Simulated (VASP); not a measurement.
Wanted: the native input for a VASP 6.6.1 run.

- Task: single point
- Functional: PBE
- Potentials or basis: VASP PAW PBE potentials, release 64 (Mo_sv, Te)
- Cutoff: 520 eV
- k mesh: 12 × 12 × 1
- Occupations: fermi-dirac, width 0.02 eV
- Spin: no spin polarisation
- Dipole correction: yes
- Further INCAR settings: ALGO = Normal; EDIFF = 1e-06; NBANDS = 20

The structure of Te2Mo lies in POSCAR:

```
Te2Mo
1.0
    3.5969747710      0.0000000000      0.0000000000
   -1.7984873855      3.1150715285      0.0000000000
    0.0000000000      0.0000000000     31.5341825584
Mo Te
1 2
Direct
    0.3333333333      0.6666666667      0.2854045759
    0.6666666667      0.3333333333      0.3417414116
    0.6666666667      0.3333333333      0.2290677403
```

This cell differs from its parent crystal: strain +1.0%.

One way to write it, as run:

INCAR

```
SYSTEM = Te2Mo
PREC = Accurate
ENCUT = 520
EDIFF = 1E-6
ISMEAR = -1
SIGMA = 0.02
LREAL = .FALSE.
LASPH = .TRUE.
NELM = 100
ALGO = Normal
ISIF = 2
LWAVE = .FALSE.
LCHARG = .TRUE.
LDIPOL = .TRUE.
IDIPOL = 3
DIPOL = 0.5 0.5 0.285
GGA = PE
LELF = .TRUE.
LVHAR = .TRUE.
LVACPOTAV = .TRUE.
NBANDS = 20
```

KPOINTS

```
Automatic mesh
0
G
  12 12 1
  0 0 0
```

Potentials or basis: VASP PAW PBE potentials, release 64 (Mo_sv, Te).

Run with:

```console
$ cat potpaw_PBE.64/Mo_sv/POTCAR potpaw_PBE.64/Te/POTCAR > POTCAR
$ mpirun -np 1 vasp_std > vasp.out
```

It gave:

```
Largest force          : 0.233 eV/Å
Band gap on the k mesh : 0.97 eV, direct
```

Caveat: the cell differs from its parent crystal (strain +1.0%); spin-orbit coupling is left out, which moves the levels of the heavy elements.

Wall time 100 s on 1 thread of Intel(R) Xeon(R) 6975P-C (Granite Rapids), on a shared host, peak memory 0.52 GiB.
